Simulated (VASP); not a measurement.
Hf2Pd2Se2Br2O3, 11 atoms in the cell. It takes space group Cm (No. 8, monoclinic). Conventional cell: a = 15.354 Å, b = 3.419 Å, c = 13.208 Å, α = 90.00°, β = 107.63°, γ = 90.00°. Hf (site symmetry m) has 3 O at 1.97 to 2.13 Å within 2.6 Å. Within 2.5 Å of Hf (site symmetry m) lie 3 O at 1.87 to 2.09 Å. Pd (site symmetry m) has 2 O at 2.23 Å and 2 Se at 2.41 Å within 3.0 Å. Pd (site symmetry m) has 4 Se at 2.42 to 2.60 Å and 3 Pd at 3.20 to 3.42 Å within 3.5 Å. Within 3.2 Å of Se (site symmetry m) lie 2 Pd at 2.42 Å and 1 Hf at 2.76 Å. Se (site symmetry m) has 4 Pd at 2.41 to 2.60 Å and 1 O at 3.11 Å within 3.2 Å. Br (site symmetry m) has 3 Hf at 2.82 to 3.06 Å and 3 O at 3.21 to 3.22 Å and 4 Br at 3.42 to 3.79 Å and 2 Se at 3.49 Å within 3.8 Å. Within 3.8 Å of Br (site symmetry m) lie 2 Hf at 2.73 Å and 3 O at 3.15 to 3.71 Å and 1 Pd at 3.40 Å and 4 Br at 3.42 to 3.79 Å. 

```yaml
Program: VASP 6.6.1
Task: single point
Functional: r2SCAN0
Potentials_or_basis: VASP PAW PBE potentials, release 64 (Hf_pv, Pd, Se, Br, O)
Cutoff: 520 eV
k_mesh: 4 × 4 × 1
Occupations: fermi-dirac, width 0.05 eV
Spin: no spin polarisation
Dipole_correction: no
Grid_for_exact_exchange_PRECFOCK: Fast
Further_INCAR_settings: ALGO = Normal; EDIFF = 1e-06; NBANDS = 53
Share_of_exact_exchange: 0.25
```

Potentials or basis: VASP PAW PBE potentials, release 64 (Hf_pv, Pd, Se, Br, O).

Run with:

```console
$ cat potpaw_PBE.64/Hf_pv/POTCAR potpaw_PBE.64/Pd/POTCAR potpaw_PBE.64/Se/POTCAR potpaw_PBE.64/Br/POTCAR potpaw_PBE.64/O/POTCAR > POTCAR
$ cp INCAR.step1 INCAR
$ mpirun -np 4 vasp_std > vasp.out
$ cp INCAR.step2 INCAR
$ mpirun -np 4 vasp_std > vasp.out
```

Hardware: 4 MPI ranks on AMD EPYC 7R43 64-Core Processor (Zen 3), with other jobs on the host.

Task: Estimate the wall time of this run.

Result: It took 80 min on 4 MPI ranks on AMD EPYC 7R43 64-Core Processor (Zen 3), with other jobs on the host, peak memory 1 GiB a rank. Counts: k points 7.
